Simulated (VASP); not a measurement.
# Si (I4_1/amd) in VASP: notebook, part 2 of 3

VASP 6.6.1. Earlier steps stand in the parts before.

## (3) Electric field gradients, LDA (zz strain of +3 %)

Contents of INCAR:

```
SYSTEM = Si
PREC     = Accurate       ! precision mode
ENCUT    = 400            ! plane-wave cutoff, eV
EDIFF    = 1E-8           ! SCF threshold, eV
ISMEAR   = -1             ! smearing method
SIGMA    = 0.08           ! smearing width, eV
LREAL    = .FALSE.        ! projectors in reciprocal space
LASPH    = .TRUE.         ! aspherical terms in the spheres
NELM     = 120            ! most SCF steps
ALGO     = Normal         ! electronic algorithm
ISIF     = 2              ! what is computed and relaxed
LWAVE    = .FALSE.        ! write WAVECAR
LCHARG   = .FALSE.        ! write CHGCAR
GGA      = CA             ! functional
LEFG     = .TRUE.       
NBANDS   = 11             ! bands
GGA_COMPAT= .FALSE.
```

Contents of KPOINTS:

```
regular mesh
0
G
  11 11 11
  0 0 0
```

Contents of POSCAR:

```
Si
1.0
    0.0000000000      2.7154700000      2.7969341000
    2.7154700000      0.0000000000      2.7969341000
    2.7154700000      2.7154700000      0.0000000000
Si
2
Direct
    0.5000000000      0.5000000000      0.5000000000
    0.7500000000      0.7500000000      0.7500000000
```

Potentials or basis: VASP PAW LDA potentials, release 64 (Si).

Command:

```sh
cat potpaw_LDA.64/Si/POTCAR > POTCAR
mpirun -np 1 vasp_std > vasp.out
```

OUTCAR:

```text
SYSTEM = Si
   PREC = Accurate
   ENCUT = 400
   EDIFF = 1E-8
   ISMEAR = -1
   LREAL = .FALSE.
   LASPH = .TRUE.
   NELM = 120
   ISIF = 2
   GGA = CA

 ion  position               nearest neighbor table
   1  0.500  0.500  0.500-   2 2.38   2 2.38   2 2.38   2 2.38
   2  0.750  0.750  0.750-   1 2.38   1 2.38   1 2.38   1 2.38

  LATTYP: Found a body centered tetragonal cell.
 ALAT       =     3.8402545022
 C/A-ratio  =     1.4566399692

  Lattice vectors:

 A1 = (  -2.7154700000,   0.0000000000,   2.7969341000)
 A2 = (   2.7154700000,   0.0000000000,   2.7969341000)
 A3 = (   0.0000000000,   2.7154700000,  -2.7969341000)

Analysis of symmetry for initial positions (statically):
=====================================================================
 Subroutine PRICEL returns:
 Original cell was already a primitive cell.

 Routine SETGRP: Setting up the symmetry group for a
 body centered tetragonal supercell.

 Subroutine GETGRP returns: Found 16 space group operations
 (whereof  8 operations were pure point group operations)
 out of a pool of 16 trial point group operations.

The static configuration has the point symmetry D_2d.
 The point group associated with its full space group is D_4h.

Analysis of symmetry for dynamics (positions and initial velocities):
=====================================================================
 Subroutine PRICEL returns:
 Original cell was already a primitive cell.

 Routine SETGRP: Setting up the symmetry group for a
 body centered tetragonal supercell.

 Subroutine GETGRP returns: Found 16 space group operations
 (whereof  8 operations were pure point group operations)
 out of a pool of 16 trial point group operations.

The dynamic configuration has the point symmetry D_2d.
 The point group associated with its full space group is D_4h.

 Subroutine INISYM returns: Found 16 space group operations
 (whereof  8 operations are pure point group operations),
 and found     1 'primitive' translations

----------------------------------------------------------------------------------------

                                     Primitive cell

  volume of cell :      41.2479

  direct lattice vectors                    reciprocal lattice vectors
     0.000000000  2.715470000  2.796934100    -0.184130187  0.184130187  0.178767172
     2.715470000  0.000000000  2.796934100     0.184130187 -0.184130187  0.178767172
     2.715470000  2.715470000  0.000000000     0.184130187  0.184130187 -0.178767172

  length of vectors
     3.898283940  3.898283940  3.840254502     0.315856856  0.315856856  0.315856856

  position of ions in fractional coordinates (direct lattice)
     0.500000000  0.500000000  0.500000000
     0.750000000  0.750000000  0.750000000

  ion indices of the primitive-cell ions
   primitive index   ion index
                 1           1
                 2           2

----------------------------------------------------------------------------------------

 KPOINTS: regular mesh

[... 83 lines left out ...]
   EFERMI_NEDOS =   21; number of points for ismear=-14 and -15
   IALGO  =     38    algorithm
   IMIX   =      4    mixing-type and parameters
     AMIX     =   0.40;   BMIX     =  1.00
     AMIX_MAG =   1.60;   BMIX_MAG =  1.00
  volume/ion in A,a.u.               =      20.62       139.18
  Fermi-wavevector in a.u.,A,eV,Ry     =   0.947627  1.790755 12.217989  0.897997
  Thomas-Fermi vector in A             =   2.075738
   LORBIT       =      0    0 simple, 1 ext, 2 COOP (PROOUT), +10 PAW based schemes
   GGA     = CA    functional components
   LHFCALC =     F    Hartree Fock is set to
   AEXX    =    0.0000 exact exchange contribution
   IVDW    =     0    specifies the selected vdW correction
   LEPSILON=     F    determine dielectric tensor
   LRPA    =     F    only Hartree local field effects (RPA)
 non-spin polarized calculation
  energy-cutoff  :      400.00
  volume of cell :       41.25
 maximum number of plane-waves:       761
 NGX is ok and might be reduce to    28

 number of electron       8.0000000 magnetization

 Free energy of the ion-electron system (eV)
  ---------------------------------------------------
  ext. energy  EPLUGINS =         0.00000000
  ---------------------------------------------------
  free energy    TOTEN  =       -11.88859970 eV

  energy without entropy =      -11.88802061  energy(sigma->0) =      -11.88831016

 E-fermi :   5.7154     XC(G=0):  -9.4955

 val. band max:        5.5430651029   @ k =   0.0000   0.0000   0.0000
 cond. band min:       5.9343074146   @ k =   0.4545   0.0000   0.4545
 fundamental gap:      0.3912423117
 Fermi energy:         5.7153803013

 k-point     1 :       0.0000    0.0000    0.0000
  band No.  band energies     occupation
      1      -6.2852      2.00000
      2       5.3320      1.98354
      3       5.5431      1.79207
      4       5.5431      1.79207
      5       7.9516      0.00000
      6       7.9516      0.00000
      7       8.0579      0.00000
      8       8.3329      0.00000
      9      12.9145      0.00000
     10      13.0261      0.00000
     11      13.4517      0.00000
[... 309 lines left out ...]
 k-point    24 :      -0.1818    0.1818    0.0000
  band No.  band energies     occupation
      1      -5.1734      2.00000
      2       1.3855      2.00000
      3       2.7445      2.00000
      4       4.9375      1.99988
      5       8.4599      0.00000
      6       9.1235      0.00000
      7       9.2195      0.00000
      8      10.8416      0.00000
      9      11.6369      0.00000
     10      15.4251      0.00000
     11      15.6161      0.00000

 [... further k-points ...]

------------------------ aborting loop because EDIFF is reached ----------------------------------------

  FORCE on cell =-STRESS in cart. coord.  units (eV):
  Direction    XX          YY          ZZ          XY          YZ          ZX
  --------------------------------------------------------------------------------------
  -------------------------------------------------------------------------------------
  Total       -0.7737182     -0.7737182     -1.5341670      0.0000000     -0.0000000      0.0000000
  in kB      -30.0532287    -30.0532287    -59.5910391      0.0000000     -0.0000000      0.0000000
  external PRESSURE =     -39.8991655 kB  Pullay stress =       0.0000000 kB

 VOLUME and BASIS-vectors are now :
 -----------------------------------------------------------------------------
  energy-cutoff  :      400.00
  volume of cell :       41.25
      direct lattice vectors                 reciprocal lattice vectors
     0.000000000  2.715470000  2.796934100    -0.184130187  0.184130187  0.178767172
     2.715470000  0.000000000  2.796934100     0.184130187 -0.184130187  0.178767172
     2.715470000  2.715470000  0.000000000     0.184130187  0.184130187 -0.178767172

 POSITION                                       TOTAL-FORCE (eV/Angst)
 -----------------------------------------------------------------------------------
      2.71547      2.71547      2.79693         0.000000      0.000000      0.000000
      4.07320      4.07320      4.19540        -0.000000     -0.000000      0.000000
 -----------------------------------------------------------------------------------
    total drift:                                0.000000      0.000000     -0.000000

  FREE ENERGIE OF THE ION-ELECTRON SYSTEM (eV)
  ---------------------------------------------------
  free  energy   TOTEN  =       -11.8885997022 eV

  energy  without entropy=      -11.8880206117  energy(sigma->0) =      -11.88831016

 Electric field gradients (V/A^2)
---------------------------------------------------------------------
 ion       V_xx      V_yy      V_zz      V_xy      V_xz      V_yz
---------------------------------------------------------------------
   1       0.084     0.084    -0.168    -0.000    -0.000    -0.000
   2       0.084     0.084    -0.168    -0.000    -0.000    -0.000
---------------------------------------------------------------------

 Electric field gradients after diagonalization (V/A^2)
 (convention: |V_zz| > |V_xx| > |V_yy|)
----------------------------------------------------------------------
 ion       V_xx      V_yy      V_zz     asymmetry (V_yy - V_xx)/ V_zz
----------------------------------------------------------------------
   1       0.084     0.084    -0.168       0.001
   2       0.084     0.084    -0.168       0.001
----------------------------------------------------------------------

           NMR quadrupolar parameters

 Cq : quadrupolar parameter    Cq=e*Q*V_zz/h
 eta: asymmetry parameters     (V_yy - V_xx)/ V_zz
 Q  : nuclear electric quadrupole moment in mb (millibarn)
----------------------------------------------------------------------
 ion       Cq(MHz)       eta       Q (mb)
----------------------------------------------------------------------
   1      -0.000       0.001       1.000
   2      -0.000       0.001       1.000
----------------------------------------------------------------------
```

Run time: 32 s. Hardware: 1 thread of Intel Xeon 8481C, shared host; peak memory 0.15 GiB.

What came out:

```
Free energy                             : -11.8886 eV
Pressure                                : -4.0 GPa
Band gap on the k mesh                  : 0.39 eV (least direct gap 2.33 eV)
Largest electric field gradient by atom : Si -0.17 V/Å²
```

Stress tensor (GPa, compression positive):
```
-3.01  0.00  0.00
 0.00 -3.01  0.00
 0.00  0.00 -5.96
```

Caveat: the cell differs from its parent crystal (zz strain of +3 %); the cell stands under tension; without QUAD_EFG the Cq values of the log hold for a quadrupole moment of 1 mb, not for the nuclei. A k mesh can miss the band edges.

## (4) Electric field gradients, LDA (zz strain of +3 %)

Contents of INCAR:

```
SYSTEM = Si
PREC = Accurate
ENCUT = 400
EDIFF = 1E-8
ISMEAR = -1
SIGMA = 0.08
LREAL = .FALSE.
LASPH = .TRUE.
NELM = 120
ALGO = Normal
ISIF = 2
LWAVE = .FALSE.
LCHARG = .FALSE.
LEFG = .TRUE.
NBANDS = 11
GGA_COMPAT = .FALSE.
```

Contents of KPOINTS:

```
Automatic mesh
0
G
  11 11 11
  0 0 0
```

POSCAR is that of step 3.

Potentials or basis: VASP PAW LDA potentials, release 64 (Si).

Command:

```sh
cat potpaw_LDA.64/Si/POTCAR > POTCAR
mpirun -np 1 vasp_std > vasp.out
```

OUTCAR:

```text
SYSTEM = Si
   PREC = Accurate
   ENCUT = 400
   EDIFF = 1E-8
   ISMEAR = -1
   LREAL = .FALSE.
   LASPH = .TRUE.
   NELM = 120
   ISIF = 2

 ion  position               nearest neighbor table
   1  0.500  0.500  0.500-   2 2.38   2 2.38   2 2.38   2 2.38
   2  0.750  0.750  0.750-   1 2.38   1 2.38   1 2.38   1 2.38

  LATTYP: Found a body centered tetragonal cell.
 ALAT       =     3.8402545022
 C/A-ratio  =     1.4566399692

  Lattice vectors:

 A1 = (  -2.7154700000,   0.0000000000,   2.7969341000)
 A2 = (   2.7154700000,   0.0000000000,   2.7969341000)
 A3 = (   0.0000000000,   2.7154700000,  -2.7969341000)

Analysis of symmetry for initial positions (statically):
=====================================================================
 Subroutine PRICEL returns:
 Original cell was already a primitive cell.

 Routine SETGRP: Setting up the symmetry group for a
 body centered tetragonal supercell.

 Subroutine GETGRP returns: Found 16 space group operations
 (whereof  8 operations were pure point group operations)
 out of a pool of 16 trial point group operations.

The static configuration has the point symmetry D_2d.
 The point group associated with its full space group is D_4h.

Analysis of symmetry for dynamics (positions and initial velocities):
=====================================================================
 Subroutine PRICEL returns:
 Original cell was already a primitive cell.

 Routine SETGRP: Setting up the symmetry group for a
 body centered tetragonal supercell.

 Subroutine GETGRP returns: Found 16 space group operations
 (whereof  8 operations were pure point group operations)
[... 482 lines left out ...]
      1      -5.1734      2.00000
      2       1.3855      2.00000
      3       2.7445      2.00000
      4       4.9375      1.99988
      5       8.4599      0.00000
      6       9.1235      0.00000
      7       9.2195      0.00000
      8      10.8416      0.00000
      9      11.6369      0.00000
     10      15.4251      0.00000
     11      15.6161      0.00000

 [... further k-points ...]

------------------------ aborting loop because EDIFF is reached ----------------------------------------

  FORCE on cell =-STRESS in cart. coord.  units (eV):
  Direction    XX          YY          ZZ          XY          YZ          ZX
  --------------------------------------------------------------------------------------
  -------------------------------------------------------------------------------------
  Total       -0.7737182     -0.7737182     -1.5341670      0.0000000     -0.0000000      0.0000000
  in kB      -30.0532287    -30.0532287    -59.5910391      0.0000000     -0.0000000      0.0000000
  external PRESSURE =     -39.8991655 kB  Pullay stress =       0.0000000 kB

 VOLUME and BASIS-vectors are now :
 -----------------------------------------------------------------------------
  energy-cutoff  :      400.00
  volume of cell :       41.25
      direct lattice vectors                 reciprocal lattice vectors
     0.000000000  2.715470000  2.796934100    -0.184130187  0.184130187  0.178767172
     2.715470000  0.000000000  2.796934100     0.184130187 -0.184130187  0.178767172
     2.715470000  2.715470000  0.000000000     0.184130187  0.184130187 -0.178767172

 POSITION                                       TOTAL-FORCE (eV/Angst)
 -----------------------------------------------------------------------------------
      2.71547      2.71547      2.79693         0.000000      0.000000      0.000000
      4.07320      4.07320      4.19540        -0.000000     -0.000000      0.000000
 -----------------------------------------------------------------------------------
    total drift:                                0.000000      0.000000     -0.000000

  FREE ENERGIE OF THE ION-ELECTRON SYSTEM (eV)
  ---------------------------------------------------
  free  energy   TOTEN  =       -11.8885997022 eV

  energy  without entropy=      -11.8880206117  energy(sigma->0) =      -11.88831016

 Electric field gradients (V/A^2)
---------------------------------------------------------------------
 ion       V_xx      V_yy      V_zz      V_xy      V_xz      V_yz
---------------------------------------------------------------------
   1       0.084     0.084    -0.168    -0.000    -0.000    -0.000
   2       0.084     0.084    -0.168    -0.000    -0.000    -0.000
---------------------------------------------------------------------

 Electric field gradients after diagonalization (V/A^2)
 (convention: |V_zz| > |V_xx| > |V_yy|)
----------------------------------------------------------------------
 ion       V_xx      V_yy      V_zz     asymmetry (V_yy - V_xx)/ V_zz
----------------------------------------------------------------------
   1       0.084     0.084    -0.168       0.001
   2       0.084     0.084    -0.168       0.001
----------------------------------------------------------------------

           NMR quadrupolar parameters

 Cq : quadrupolar parameter    Cq=e*Q*V_zz/h
 eta: asymmetry parameters     (V_yy - V_xx)/ V_zz
 Q  : nuclear electric quadrupole moment in mb (millibarn)
----------------------------------------------------------------------
 ion       Cq(MHz)       eta       Q (mb)
----------------------------------------------------------------------
   1      -0.000       0.001       1.000
   2      -0.000       0.001       1.000
----------------------------------------------------------------------
```

OSZICAR:

```text
N       E                     dE             d eps       ncg     rms          rms(c)
DAV:   1     0.443382863370E+01    0.44338E+01   -0.28079E+03  2788   0.473E+02
DAV:   2    -0.116604274121E+02   -0.16094E+02   -0.15516E+02  3715   0.783E+01
DAV:   3    -0.121261533584E+02   -0.46573E+00   -0.46468E+00  3583   0.119E+01
DAV:   4    -0.121298161282E+02   -0.36628E-02   -0.36623E-02  3358   0.134E+00
DAV:   5    -0.121298560987E+02   -0.39970E-04   -0.39970E-04  3560   0.125E-01    0.480E+00
DAV:   6    -0.119652367695E+02    0.16462E+00   -0.90693E-02  3162   0.119E+00    0.286E+00
DAV:   7    -0.118884032819E+02    0.76833E-01   -0.16614E-01  3181   0.166E+00    0.195E-01
DAV:   8    -0.118886197055E+02   -0.21642E-03   -0.72134E-03  3162   0.459E-01    0.778E-02
DAV:   9    -0.118885940441E+02    0.25661E-04   -0.20231E-04  3462   0.746E-02    0.607E-02
DAV:  10    -0.118885998304E+02   -0.57863E-05   -0.15274E-05  3258   0.227E-02    0.238E-02
DAV:  11    -0.118885996991E+02    0.13133E-06   -0.83577E-07  3290   0.470E-03    0.197E-03
DAV:  12    -0.118885997022E+02   -0.30821E-08   -0.20068E-08  3243   0.823E-04
   1 F= -.11888600E+02 E0= -.11888310E+02  d E =-.579090E-03
```

It took 33 s on 1 thread of Intel Xeon 8481C, shared host; peak memory 0.15 GiB.

Results:

- Free energy: -11.8886 eV
- Pressure: -4.0 GPa
- Band gap on the k mesh: 0.39 eV (least direct gap 2.33 eV)
- Largest electric field gradient by atom: Si -0.17 V/Å²

Caveat: the cell differs from its parent crystal (zz strain of +3 %); the cell stands under tension; without QUAD_EFG the Cq values of the log hold for a quadrupole moment of 1 mb, not for the nuclei.

(Part 2 of 3 ends here.)
